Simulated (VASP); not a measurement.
# P (Fd-3m) in VASP: further runs

P is run at these levels: PBE; tasks: relaxation of cell and atoms.

Everything below comes from runs of VASP 6.6.1. Logs are shortened: lines on timing, memory, paths and dates and some standing lists are left out, and cuts for length are marked.

### 1 The cell of the first run

The structure is cubic, space group Fd-3m (No. 227). Conventional cell: a = 4.260 Å, b = 4.260 Å, c = 4.260 Å, α = 90.00°, β = 90.00°, γ = 90.00°. P (site symmetry -43m) has 4 P at 1.84 Å within 2.4 Å.

This isn't the form of P at room conditions, which is orthorhombic.

### 2 Relaxation of cell and atoms, PBE, target pressure 120 GPa, at which the enthalpy is minimised

Contents of INCAR:

```
ALGO = Normal
EDIFF = 1E-6
EDIFFG = -0.005
ENCUT = 600
GGA = PE
IBRION = 2
ISIF = 3
ISMEAR = -1
LASPH = T
LCHARG = F
LREAL = F
LWAVE = F
NELM = 100
NSW = 60
PREC = Accurate
PSTRESS = 1200.0
SIGMA = 0.08
```

Contents of KPOINTS:

```
k-points
0
Gamma
  15 15 15
```

Contents of POSCAR:

```
P
1.0
    0.0000000000      2.1298181991      2.1298181991
    2.1298181991      0.0000000000      2.1298181991
    2.1298181991      2.1298181991      0.0000000000
P
2
Direct
   -0.1250000000     -0.1250000000     -0.1250000000
    0.1250000000      0.1250000000      0.1250000000
```

Potentials or basis: VASP PAW PBE potentials, release 64 (P).

On the command line:

```bash
> cat potpaw_PBE.64/P/POTCAR > POTCAR
> mpirun -np 1 vasp_std > vasp.out
```

OUTCAR:

```text
EDIFF = 1E-6
   EDIFFG = -0.005
   ENCUT = 600
   GGA = PE
   IBRION = 2
   ISIF = 3
   ISMEAR = -1
   LASPH = T
   LREAL = F
   NELM = 100
   NSW = 60
   PREC = Accurate
   PSTRESS = 1200.0

 ion  position               nearest neighbor table
   1  0.875  0.875  0.875-   2 1.84   2 1.84   2 1.84   2 1.84
   2  0.125  0.125  0.125-   1 1.84   1 1.84   1 1.84   1 1.84

  LATTYP: Found a face centered cubic cell.
 ALAT       =     4.2596363982

  Lattice vectors:

 A1 = (   0.0000000000,   2.1298181991,   2.1298181991)
 A2 = (   2.1298181991,   0.0000000000,   2.1298181991)
 A3 = (   2.1298181991,   2.1298181991,   0.0000000000)

Analysis of symmetry for initial positions (statically):
=====================================================================
 Subroutine PRICEL returns:
 Original cell was already a primitive cell.

 Routine SETGRP: Setting up the symmetry group for a
 face centered cubic supercell.

 Subroutine GETGRP returns: Found 48 space group operations
 (whereof 12 operations were pure point group operations)
 out of a pool of 48 trial point group operations.

The static configuration has the point symmetry D_3d.
 The point group associated with its full space group is O_h .

Analysis of symmetry for dynamics (positions and initial velocities):
=====================================================================
 Subroutine PRICEL returns:
 Original cell was already a primitive cell.

 Routine SETGRP: Setting up the symmetry group for a
 face centered cubic supercell.

 Subroutine GETGRP returns: Found 48 space group operations
 (whereof 12 operations were pure point group operations)
 out of a pool of 48 trial point group operations.

The dynamic configuration has the point symmetry D_3d.
 The point group associated with its full space group is O_h .

 Subroutine INISYM returns: Found 48 space group operations
 (whereof 12 operations are pure point group operations),
 and found     1 'primitive' translations

----------------------------------------------------------------------------------------

                                     Primitive cell

  volume of cell :      19.3222

  direct lattice vectors                    reciprocal lattice vectors
     0.000000000  2.129818199  2.129818199    -0.234761822  0.234761822  0.234761822
     2.129818199  0.000000000  2.129818199     0.234761822 -0.234761822  0.234761822
     2.129818199  2.129818199  0.000000000     0.234761822  0.234761822 -0.234761822

  length of vectors
     3.012017783  3.012017783  3.012017783     0.406619403  0.406619403  0.406619403

  position of ions in fractional coordinates (direct lattice)
     0.875000000  0.875000000  0.875000000
     0.125000000  0.125000000  0.125000000

  ion indices of the primitive-cell ions
   primitive index   ion index
                 1           1
                 2           2

----------------------------------------------------------------------------------------

 KPOINTS: k-points

Automatic generation of k-mesh.
 Grid dimensions read from file:
 generate k-points for:   15   15   15

 Generating k-lattice:

  Cartesian coordinates                     Fractional coordinates (reciprocal lattice)
    -0.015650788  0.015650788  0.015650788     0.066666667  0.000000000  0.000000000
     0.015650788 -0.015650788  0.015650788     0.000000000  0.066666667  0.000000000
     0.015650788  0.015650788 -0.015650788     0.000000000  0.000000000  0.066666667

  Length of vectors
     0.027107960  0.027107960  0.027107960

  Shift w.r.t. Gamma in fractional coordinates (k-lattice)
     0.000000000  0.000000000  0.000000000

 Subroutine IBZKPT returns following result:
 ===========================================

 Found    120 irreducible k-points:

 Following reciprocal coordinates:
            Coordinates               Weight
  0.000000  0.000000  0.000000      1.000000
  0.066667  0.000000  0.000000      8.000000
  0.133333  0.000000  0.000000      8.000000
  0.200000  0.000000  0.000000      8.000000
  0.266667  0.000000  0.000000      8.000000
  0.333333  0.000000  0.000000      8.000000
[... 16 lines left out ...]
  0.133333  0.133333  0.000000      6.000000
  0.200000  0.133333  0.000000     24.000000
 [... further k-points ...]
   k-points           NKPTS =    120   k-points in BZ     NKDIM =    120   number of bands    NBANDS=      9
   number of dos      NEDOS =    301   number of ions     NIONS =      2
   total plane-waves  NPLWV =  13824
   dimension x,y,z NGX =    24 NGY =   24 NGZ =   24
   dimension x,y,z NGXF=    48 NGYF=   48 NGZF=   48
   ions per type =               2
   NGX,Y,Z   is equivalent  to a cutoff of  13.25, 13.25, 13.25 a.u.
   NGXF,Y,Z  is equivalent  to a cutoff of  26.49, 26.49, 26.49 a.u.
 SYSTEM =  unknown system
   PREC   = accura    normal or accurate (medium, high low for compatibility)
   ISTART =      0    job   : 0-new  1-cont  2-samecut
   ICHARG =      2    charge: 1-file 2-atom 10-const
   ISPIN  =      1    spin polarized calculation?
   LNONCOLLINEAR =      F non collinear calculations
   LSORBIT =      F    spin-orbit coupling
   LASPH  =      T    aspherical Exc in radial PAW
   ENCUT  =  600.0 eV  44.10 Ry    6.64 a.u.   6.02  6.02  6.02*2*pi/ulx,y,z
   NELM   =    100;   NELMIN=  2; NELMDL= -5     # of ELM steps
   EDIFF  = 0.1E-05   stopping-criterion for ELM
   LREAL  =      F    real-space projection
   EDIFFG = -.5E-02   stopping-criterion for IOM
   NSW    =     60    number of steps for IOM
   IBRION =      2    ionic relax: 0-MD 1-quasi-New 2-CG
   NFREE  =      1    steps in history (QN), initial steepest desc. (CG)
   ISIF   =      3    stress and relaxation
   ISYM   =      2    0-nonsym 1-usesym 2-fastsym
   POTIM  = 0.5000    time-step for ionic-motion
   TEBEG  =    0.0;   TEEND  =   0.0 temperature during run
   PSTRESS= 1200.0 pullay stress
   NELECT =      10.0000    total number of electrons
   NUPDOWN=      -1.0000    fix difference up-down
   EMIN   =  10.00;   EMAX   =-10.00  energy-range for DOS
   EFERMI =   0.00;   METHOD = LEGACY
   ISMEAR =    -1;   SIGMA  =   0.08  broadening in eV -4-tet -1-fermi 0-gaus
   EFERMI_NEDOS =   21; number of points for ismear=-14 and -15
   IALGO  =     38    algorithm
   IMIX   =      4    mixing-type and parameters
     AMIX     =   0.40;   BMIX     =  1.00
     AMIX_MAG =   1.60;   BMIX_MAG =  1.00
  volume/ion in A,a.u.               =       9.66        65.20
  Fermi-wavevector in a.u.,A,eV,Ry     =   1.314384  2.483826 23.505501  1.727606
  Thomas-Fermi vector in A             =   2.444641
   LORBIT       =      0    0 simple, 1 ext, 2 COOP (PROOUT), +10 PAW based schemes
   GGA     = PE    functional components
   LHFCALC =     F    Hartree Fock is set to
   AEXX    =    0.0000 exact exchange contribution
   IVDW    =     0    specifies the selected vdW correction
   LEPSILON=     F    determine dielectric tensor
   LRPA    =     F    only Hartree local field effects (RPA)
 conjugate gradient relaxation of ions
 non-spin polarized calculation
  energy-cutoff  :      600.00
  volume of cell :       19.32
 maximum number of plane-waves:       657
   NGX = 13   NGY = 13   NGZ = 13

--------------------------------------- Ionic step        1  -------------------------------------------

 number of electron      10.0000002 magnetization

 Free energy of the ion-electron system (eV)
  ---------------------------------------------------
  ext. energy  EPLUGINS =         0.00000000
  ---------------------------------------------------
  free energy    TOTEN  =        -3.45564442 eV

  energy without entropy =       -3.43688697  energy(sigma->0) =       -3.44626570

------------------------ aborting loop because EDIFF is reached ----------------------------------------

  FORCE on cell =-STRESS in cart. coord.  units (eV):
  Direction    XX          YY          ZZ          XY          YZ          ZX
  --------------------------------------------------------------------------------------
  -------------------------------------------------------------------------------------
  Total       23.8711552     23.8711552     23.8711552     -0.0000000     -0.0000000     -0.0000000
  in kB     1979.3674423   1979.3674423   1979.3674423     -0.0000000     -0.0000000     -0.0000000
  external PRESSURE =     779.3674423 kB  Pullay stress =    1200.0000000 kB
[... 23 lines left out ...]
  enthalpy is  TOTEN    =        11.0163458020 eV   P V=       14.4719902240

--------------------------------------- Ionic step        2  -------------------------------------------

 number of electron       9.9999996 magnetization

 E-fermi :   7.6525     XC(G=0): -10.1596

 val. band max:        7.6518711024   @ k =  -0.4000   0.2667   0.1333
 cond. band min:       7.6562537080   @ k =  -0.3333   0.4000   0.1333
 fundamental gap:      0.0043826057
 Fermi energy:         7.6525302322

 k-point     1 :       0.0000    0.0000    0.0000
  band No.  band energies     occupation
      1      -8.6664      2.00000
      2       4.1358      2.00000
      3       4.1358      2.00000
      4       4.1358      2.00000
      5       5.3944      2.00000
      6       7.4779      1.79737
      7       7.4779      1.79737
      8       7.4779      1.79737
      9      14.1965      0.00000
[... 387 lines left out ...]
  enthalpy is  TOTEN    =        10.4494886724 eV   P V=       16.4501060834

--------------------------------------- Ionic step        5  -------------------------------------------

 number of electron      10.0000001 magnetization

 Free energy of the ion-electron system (eV)
  ---------------------------------------------------
  ext. energy  EPLUGINS =         0.00000000
  ---------------------------------------------------
  free energy    TOTEN  =        -5.95011892 eV

  energy without entropy =       -5.92782800  energy(sigma->0) =       -5.93897346

 E-fermi :  14.5306     XC(G=0): -12.3652

 val. band max:       14.5168919400   @ k =   0.0667   0.0667   0.0000
 cond. band min:      14.5443109008   @ k =  -0.2667   0.0667   0.0000
 fundamental gap:      0.0274189608
 Fermi energy:        14.5306343176

 k-point     1 :       0.0000    0.0000    0.0000
  band No.  band energies     occupation
      1      -6.5912      2.00000
      2      10.1418      2.00000
      3      10.1418      2.00000
      4      10.1418      2.00000
      5      13.9519      1.99856
      6      13.9519      1.99856
      7      13.9519      1.99856
      8      18.9430      0.00000
      9      20.5484      0.00000
[... 305 lines left out ...]
  FREE ENERGIE OF THE ION-ELECTRON SYSTEM (eV)
  ---------------------------------------------------
  free  energy   TOTEN  =        -5.9501189243 eV

  energy  without entropy=       -5.9278280046  energy(sigma->0) =       -5.93897346

  enthalpy is  TOTEN    =        10.4491541433 eV   P V=       16.3992730676

 reached required accuracy - stopping structural energy minimisation
```

Wall time 64 s (1 thread of Oxide Virtual Turin-like, shared host); peak memory 0.11 GiB.

What came out:

```
Free energy                                                : -5.9501 eV
Relaxed volume                                             : 10.95 Å³/atom
Relaxed cell                                               : a = 3.140 Å, b = 3.140 Å, c = 3.140 Å, α = 60.00°, β = 60.00°, γ = 60.00°
Space group after relaxing (to 0.1 Å)                      : Fd-3m (No. 227)
Energy change on relaxing (the run minimises the enthalpy) : -1247.2 meV/atom
Ionic steps                                                : 5
Pressure after relaxing                                    : 120.0 GPa
Band gap on the k mesh                                     : zero (bands 5 and 6 overlap by 3.91 eV)
```

The path:
```tsv
step	energy change (eV)	largest force (eV/Å)	pressure (GPa)	volume (Å³)
1	0.0000	0.0000	197.94	19.32
2	-6.0717	0.0000	7.69	35.67
3	-2.9594	0.0000	105.75	22.56
4	-2.5450	0.0000	118.45	21.96
5	-2.4945	0.0000	119.99	21.90
```

Final structure:
```
P
1.0
     0.00000    2.22045    2.22045
     2.22045    0.00000    2.22045
     2.22045    2.22045    0.00000
P
2
Direct
  0.87500 0.87500 0.87500
  0.12500 0.12500 0.12500
```

Levels at points of the mesh, in eV from the Fermi level:
```
           k point  band 1  band 2  band 3  band 4  band 5  band 6  band 7  band 8  band 9
(0.00, 0.00, 0.00)  -21.12   -4.39   -4.39   -4.39   -0.58   -0.58   -0.58    4.41    6.02
```

Caveat: the cell is relaxed towards a set pressure, so the run minimises the enthalpy, not the energy.

### 3 Relaxation of cell and atoms, PBE, target pressure 120 GPa, at which the enthalpy is minimised

This run uses another cell than the first one, of 10.99 Å³/atom.

Contents of INCAR:

```
SYSTEM = P
ALGO     = Normal         ! electronic algorithm
EDIFF    = 1E-7           ! SCF threshold, eV
EDIFFG   = -0.005         ! ionic threshold
ENCUT    = 600            ! plane-wave cutoff, eV
GGA      = PE             ! functional
IBRION   = 2              ! ionic algorithm
ISIF     = 3              ! what is computed and relaxed
ISMEAR   = -1             ! smearing method
LASPH    = .TRUE.         ! aspherical terms in the spheres
LCHARG   = .FALSE.        ! write CHGCAR
LREAL    = .FALSE.        ! projectors in reciprocal space
LWAVE    = .FALSE.        ! write WAVECAR
NELM     = 60             ! most SCF steps
NSW      = 32             ! ionic steps
PREC     = Accurate       ! precision mode
PSTRESS  = 1200.0       
SIGMA    = 0.08           ! smearing width, eV
```

Contents of KPOINTS:

```
k-points
0
G
  15 15 15
  0 0 0
```

Contents of POSCAR:

```
P
1.0
    0.0000000000      2.2235699041      2.2235699041
    2.2235699041      0.0000000000      2.2235699041
    2.2235699041      2.2235699041      0.0000000000
P
2
Direct
   -0.1250000000     -0.1250000000     -0.1250000000
    0.1250000000      0.1250000000      0.1250000000
```

Potentials or basis: VASP PAW PBE potentials, release 64 (P).

On the command line:

```bash
> cat potpaw_PBE.64/P/POTCAR > POTCAR
> mpirun -np 1 vasp_std > vasp.out
```

It took 60 s on 1 thread of Oxide Virtual Turin-like, shared host; peak memory 0.13 GiB.

The run converged. Its results:

* Free energy: -5.9523 eV
* Relaxed volume: 10.95 Å³/atom
* Relaxed cell: a = 3.140 Å, b = 3.140 Å, c = 3.140 Å, α = 60.00°, β = 60.00°, γ = 60.00°
* Space group after relaxing (to 0.1 Å): Fd-3m (No. 227)
* Energy change on relaxing (the run minimises the enthalpy): +34.0 meV/atom
* Ionic steps: 3
* Pressure after relaxing: 120.0 GPa
* Band gap on the k mesh: zero (bands 5 and 6 overlap by 3.91 eV)

The path:
```csv
step,energy change (eV),largest force (eV/Å),pressure (GPa),volume (Å³)
1,0.0000,0.0000,117.92,21.99
2,0.3461,0.0000,128.50,21.54
3,0.0680,0.0000,120.00,21.90
```

Final structure:
```
CELL_PARAMETERS angstrom
0.00000 2.22048 2.22048
2.22048 0.00000 2.22048
2.22048 2.22048 0.00000
ATOMIC_POSITIONS crystal
P 0.87500 0.87500 0.87500
P 0.12500 0.12500 0.12500
```

Levels at points of the mesh, in eV from the Fermi level:
| k point | band 1 | band 2 | band 3 | band 4 | band 5 | band 6 | band 7 | band 8 | band 9 |
| --- | --- | --- | --- | --- | --- | --- | --- | --- | --- |
| (0.00, 0.00, 0.00) | -21.12 | -4.39 | -4.39 | -4.39 | -0.58 | -0.58 | -0.58 | 4.41 | 6.02 |

Caveat: the cell is relaxed towards a set pressure, so the run minimises the enthalpy, not the energy.

The gap in the log of VASP goes by the Fermi energy; the results here count the filled bands.